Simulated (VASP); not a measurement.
# InP in VASP: single point with PBE

Aim: the single point of InP with PBE.

Program: VASP 6.6.1. These are calculated values, not measurements. Logs are shortened: lines on timing, memory, paths and dates and some standing lists are left out, and cuts for length are marked.

### 1 The cell of the first run

The cell holds a slab with vacuum, 6 atoms: a = 4.214 Å, b = 5.959 Å, c = 20.214 Å, α = 90.00°, β = 90.00°, γ = 90.00°.

### 2 Single point, PBE

The input, INCAR:

```
SYSTEM = InP
ALGO = Normal ; EDIFF = 1E-6
ENCUT = 520 ; GGA = PE
ISIF = 2 ; ISMEAR = -1
LASPH = .True. ; LCHARG = .False.
LREAL = .False. ; LWAVE = .False.
NBANDS = 36 ; NELM = 100
PREC = Accurate ; SIGMA = 0.02
```

The input, KPOINTS:

```
k-points
0
Gamma
  6 5 1
  0 0 0
```

The input, POSCAR:

```
InP
1.0
    4.2139839818      0.0000000000      0.0000000000
    0.0000000000      5.9594732987      0.0000000000
    0.0000000000      0.0000000000     20.2140000000
In P
3 3
Direct
    0.2500000000      0.0903721929      0.4129478835
    0.7500000000      0.6663408171      0.5000060167
    0.2500000000      0.0903835182      0.5870511016
    0.7500000000      0.8721498653      0.3847462148
    0.2500000000      0.4085902605      0.4999979882
    0.7500000000      0.8721633461      0.6152507953
```

Potentials or basis: VASP PAW PBE potentials, release 64 (In_d, P).

The run is started by

```console
cat potpaw_PBE.64/In_d/POTCAR potpaw_PBE.64/P/POTCAR > POTCAR
mpirun -np 1 vasp_std > vasp.out
```

OUTCAR:

```text
SYSTEM = InP
   EDIFF = 1E-6
   ENCUT = 520
   GGA = PE
   ISIF = 2
   ISMEAR = -1
   LASPH = .True.
   LREAL = .False.
   NELM = 100
   PREC = Accurate

 ion  position               nearest neighbor table
   1  0.250  0.090  0.413-   4 2.54   4 2.54   5 2.59   3 3.52   2 3.73   2 3.73
   2  0.750  0.666  0.500-   5 2.61   5 2.61   6 2.63   4 2.63   3 3.73   3 3.73   1 3.73   1 3.73

   3  0.250  0.090  0.587-   6 2.54   6 2.54   5 2.59   1 3.52   2 3.73   2 3.73
   4  0.750  0.872  0.385-   1 2.54   1 2.54   2 2.63
   5  0.250  0.409  0.500-   3 2.59   1 2.59   2 2.61   2 2.61
   6  0.750  0.872  0.615-   3 2.54   3 2.54   2 2.63

  LATTYP: Found a simple orthorhombic cell.
 ALAT       =     4.2139839818
 B/A-ratio  =     1.4142135624
 C/A-ratio  =     4.7968858181

  Lattice vectors:

 A1 = (   4.2139839818,   0.0000000000,   0.0000000000)
 A2 = (   0.0000000000,   5.9594732987,   0.0000000000)
 A3 = (   0.0000000000,   0.0000000000,  20.2140000000)

Analysis of symmetry for initial positions (statically):
=====================================================================
 Subroutine PRICEL returns:
 Original cell was already a primitive cell.

 Routine SETGRP: Setting up the symmetry group for a
 simple orthorhombic supercell.

 Subroutine GETGRP returns: Found  2 space group operations
 (whereof  1 operations were pure point group operations)
 out of a pool of  8 trial point group operations.

The static configuration has the point symmetry C_1 .
 The point group associated with its full space group is C_1h.

Analysis of symmetry for dynamics (positions and initial velocities):
=====================================================================
 Subroutine PRICEL returns:
 Original cell was already a primitive cell.

 Routine SETGRP: Setting up the symmetry group for a
 simple orthorhombic supercell.

 Subroutine GETGRP returns: Found  2 space group operations
 (whereof  1 operations were pure point group operations)
 out of a pool of  8 trial point group operations.

The dynamic configuration has the point symmetry C_1 .
 The point group associated with its full space group is C_1h.

 Subroutine INISYM returns: Found  2 space group operations
 (whereof  1 operations are pure point group operations),
 and found     1 'primitive' translations

----------------------------------------------------------------------------------------

                                     Primitive cell

  volume of cell :     507.6367

  direct lattice vectors                    reciprocal lattice vectors
     4.213983982  0.000000000  0.000000000     0.237305126  0.000000000  0.000000000
     0.000000000  5.959473299  0.000000000     0.000000000  0.167800064  0.000000000
     0.000000000  0.000000000 20.214000000     0.000000000  0.000000000  0.049470664

  length of vectors
     4.213983982  5.959473299 20.214000000     0.237305126  0.167800064  0.049470664

  position of ions in fractional coordinates (direct lattice)
     0.250000000  0.090372193  0.412947884
     0.750000000  0.666340817  0.500006017
     0.250000000  0.090383518  0.587051102
     0.750000000  0.872149865  0.384746215
     0.250000000  0.408590260  0.499997988
     0.750000000  0.872163346  0.615250795

  ion indices of the primitive-cell ions
   primitive index   ion index
                 1           1
                 2           2
                 3           3
                 4           4
                 5           5
                 6           6

----------------------------------------------------------------------------------------

 KPOINTS: k-points

Automatic generation of k-mesh.
 Grid dimensions read from file:
 generate k-points for:    6    5    1

 Generating k-lattice:

  Cartesian coordinates                     Fractional coordinates (reciprocal lattice)
     0.039550854  0.000000000  0.000000000     0.166666667  0.000000000  0.000000000
     0.000000000  0.033560013  0.000000000     0.000000000  0.200000000  0.000000000
     0.000000000  0.000000000  0.049470664     0.000000000  0.000000000  1.000000000

  Length of vectors
     0.039550854  0.033560013  0.049470664

  Shift w.r.t. Gamma in fractional coordinates (k-lattice)
     0.000000000  0.000000000  0.000000000

 Subroutine IBZKPT returns following result:
 ===========================================

 Found     12 irreducible k-points:

 Following reciprocal coordinates:
            Coordinates               Weight
  0.000000  0.000000  0.000000      1.000000
  0.166667  0.000000  0.000000      2.000000
  0.333333  0.000000  0.000000      2.000000
  0.500000  0.000000  0.000000      1.000000
  0.000000  0.200000  0.000000      2.000000
  0.166667  0.200000  0.000000      4.000000
  0.333333  0.200000  0.000000      4.000000
  0.500000  0.200000  0.000000      2.000000
  0.000000  0.400000  0.000000      2.000000
  0.166667  0.400000  0.000000      4.000000
  0.333333  0.400000  0.000000      4.000000
  0.500000  0.400000  0.000000      2.000000
   k-points           NKPTS =     12   k-points in BZ     NKDIM =     12   number of bands    NBANDS=     36
   number of dos      NEDOS =    301   number of ions     NIONS =      6
   total plane-waves  NPLWV = 230400
   dimension x,y,z NGX =    32 NGY =   48 NGZ =  150
   dimension x,y,z NGXF=    64 NGYF=   96 NGZF=  300
   ions per type =               3   3
   NGX,Y,Z   is equivalent  to a cutoff of  12.62, 13.39, 12.34 a.u.
   NGXF,Y,Z  is equivalent  to a cutoff of  25.25, 26.78, 24.67 a.u.
 SYSTEM =  InP
   PREC   = accura    normal or accurate (medium, high low for compatibility)
   ISTART =      0    job   : 0-new  1-cont  2-samecut
   ICHARG =      2    charge: 1-file 2-atom 10-const
   ISPIN  =      1    spin polarized calculation?
   LNONCOLLINEAR =      F non collinear calculations
   LSORBIT =      F    spin-orbit coupling
   LASPH  =      T    aspherical Exc in radial PAW
   ENCUT  =  520.0 eV  38.22 Ry    6.18 a.u.   7.84 11.08 37.58*2*pi/ulx,y,z
   NELM   =    100;   NELMIN=  2; NELMDL= -5     # of ELM steps
   EDIFF  = 0.1E-05   stopping-criterion for ELM
   LREAL  =      F    real-space projection
   EDIFFG = 0.1E-04   stopping-criterion for IOM
   NSW    =      0    number of steps for IOM
   IBRION =     -1    ionic relax: 0-MD 1-quasi-New 2-CG
   NFREE  =      0    steps in history (QN), initial steepest desc. (CG)
   ISIF   =      2    stress and relaxation
   ISYM   =      2    0-nonsym 1-usesym 2-fastsym
   POTIM  = 0.5000    time-step for ionic-motion
   TEBEG  =    0.0;   TEEND  =   0.0 temperature during run
   PSTRESS=    0.0 pullay stress
   NELECT =      54.0000    total number of electrons
   NUPDOWN=      -1.0000    fix difference up-down
   EMIN   =  10.00;   EMAX   =-10.00  energy-range for DOS
   EFERMI =   0.00;   METHOD = LEGACY
   ISMEAR =    -1;   SIGMA  =   0.02  broadening in eV -4-tet -1-fermi 0-gaus
   EFERMI_NEDOS =   21; number of points for ismear=-14 and -15
   IALGO  =     38    algorithm
   IMIX   =      4    mixing-type and parameters
     AMIX     =   0.40;   BMIX     =  1.00
     AMIX_MAG =   1.60;   BMIX_MAG =  1.00
  volume/ion in A,a.u.               =      84.61       570.95
  Fermi-wavevector in a.u.,A,eV,Ry     =   0.775690  1.465842  8.186565  0.601696
  Thomas-Fermi vector in A             =   1.878011
   LORBIT       =      0    0 simple, 1 ext, 2 COOP (PROOUT), +10 PAW based schemes
   GGA     = PE    functional components
   LHFCALC =     F    Hartree Fock is set to
   AEXX    =    0.0000 exact exchange contribution
   IVDW    =     0    specifies the selected vdW correction
   LEPSILON=     F    determine dielectric tensor
   LRPA    =     F    only Hartree local field effects (RPA)
 non-spin polarized calculation
  energy-cutoff  :      520.00
  volume of cell :      507.64
 maximum number of plane-waves:     13710
 NGX is ok and might be reduce to    32
   NGX = 15   NGY = 23   NGZ = 75

 number of electron      54.0000008 magnetization

 Free energy of the ion-electron system (eV)
  ---------------------------------------------------
  ext. energy  EPLUGINS =         0.00000000
  ---------------------------------------------------
  free energy    TOTEN  =       -23.26893717 eV

  energy without entropy =      -23.26893717  energy(sigma->0) =      -23.26893717

 E-fermi :  -1.7804     XC(G=0):  -3.5108

 val. band max:       -2.1494090842   @ k =   0.0000   0.0000   0.0000
 cond. band min:      -1.4118707473   @ k =   0.5000   0.0000   0.0000
 fundamental gap:      0.7375383368
 Fermi energy:        -1.7804107184

 k-point     1 :       0.0000    0.0000    0.0000
  band No.  band energies     occupation
      1     -16.4382      2.00000
      2     -16.3790      2.00000
      3     -16.3733      2.00000
      4     -16.2593      2.00000
      5     -16.2489      2.00000
      6     -16.2370      2.00000
[... 28 lines left out ...]
     35       2.7099      0.00000
     36       2.9159      0.00000

 k-point     2 :       0.1667    0.0000    0.0000
  band No.  band energies     occupation
      1     -16.4333      2.00000
      2     -16.3720      2.00000
      3     -16.3699      2.00000
      4     -16.2681      2.00000
      5     -16.2648      2.00000
      6     -16.2409      2.00000
[... 28 lines left out ...]
     35       2.6310      0.00000
     36       3.3091      0.00000

 k-point     3 :       0.3333    0.0000    0.0000
  band No.  band energies     occupation
      1     -16.4298      2.00000
      2     -16.3630      2.00000
      3     -16.3514      2.00000
      4     -16.3000      2.00000
      5     -16.2922      2.00000
      6     -16.2420      2.00000
[... 28 lines left out ...]
     35       3.1491      0.00000
     36       3.8094      0.00000
[... 274 lines left out ...]
 k-point    11 :       0.3333    0.4000    0.0000
  band No.  band energies     occupation
      1     -16.4211      2.00000
      2     -16.3591      2.00000
      3     -16.3527      2.00000
      4     -16.2944      2.00000
      5     -16.2934      2.00000
      6     -16.2398      2.00000
[... 28 lines left out ...]
     35       3.4286      0.00000
     36       3.6680      0.00000

 k-point    12 :       0.5000    0.4000    0.0000
  band No.  band energies     occupation
      1     -16.4127      2.00000
      2     -16.3509      2.00000
      3     -16.3371      2.00000
      4     -16.3168      2.00000
      5     -16.3119      2.00000
      6     -16.2435      2.00000
[... 28 lines left out ...]
     35       3.1861      0.00000
     36       4.0299      0.00000

------------------------ aborting loop because EDIFF is reached ----------------------------------------

  FORCE on cell =-STRESS in cart. coord.  units (eV):
  Direction    XX          YY          ZZ          XY          YZ          ZX
  --------------------------------------------------------------------------------------
  -------------------------------------------------------------------------------------
  Total       -2.0087862     -1.6042011     -0.0672693      0.0000000      0.0005317      0.0000000
  in kB       -6.3400296     -5.0630984     -0.2123119      0.0000000      0.0016780      0.0000000
  external PRESSURE =      -3.8718133 kB  Pullay stress =       0.0000000 kB

 VOLUME and BASIS-vectors are now :
 -----------------------------------------------------------------------------
  energy-cutoff  :      520.00
  volume of cell :      507.64
      direct lattice vectors                 reciprocal lattice vectors
     4.213983982  0.000000000  0.000000000     0.237305126  0.000000000  0.000000000
     0.000000000  5.959473299  0.000000000     0.000000000  0.167800064  0.000000000
     0.000000000  0.000000000 20.214000000     0.000000000  0.000000000  0.049470664

 POSITION                                       TOTAL-FORCE (eV/Angst)
 -----------------------------------------------------------------------------------
      1.05350      0.53857      8.34733         0.000000     -0.010898      0.005006
      3.16049      3.97104     10.10712         0.000000      0.002563     -0.000946
      1.05350      0.53864     11.86665         0.000000     -0.010622     -0.005371
      3.16049      5.19755      7.77726         0.000000      0.007652      0.000795
      1.05350      2.43498     10.10696         0.000000      0.003625      0.000209
      3.16049      5.19763     12.43668         0.000000      0.007680      0.000307
 -----------------------------------------------------------------------------------
    total drift:                                0.000000      0.000034      0.000016

  FREE ENERGIE OF THE ION-ELECTRON SYSTEM (eV)
  ---------------------------------------------------
  free  energy   TOTEN  =       -23.2689371747 eV

  energy  without entropy=      -23.2689371742  energy(sigma->0) =      -23.26893717
```

Run time: 5.8 min. Hardware: 1 thread of Intel Xeon Platinum 8259CL at 2.50GHz (Skylake/Cascade Lake), shared host; peak memory 0.58 GiB.

What came out:

| Quantity | Value |
| --- | --- |
| Free energy | -23.2689 eV |
| Largest force | 0.012 eV/Å |
| Band gap on the k mesh | 0.74 eV (least direct gap 1.16 eV) |

Forces on the atoms (eV/Å):
```
In   0.000 -0.011  0.005
In   0.000  0.003 -0.001
In   0.000 -0.011 -0.005
P    0.000  0.008  0.001
P    0.000  0.004  0.000
P    0.000  0.008  0.000
```

Caveat: there is no dipole correction, which matters where the two faces differ; semilocal functionals underestimate gaps, and a narrow one can read as zero; spin-orbit coupling is left out, which moves the levels of the heavy elements.
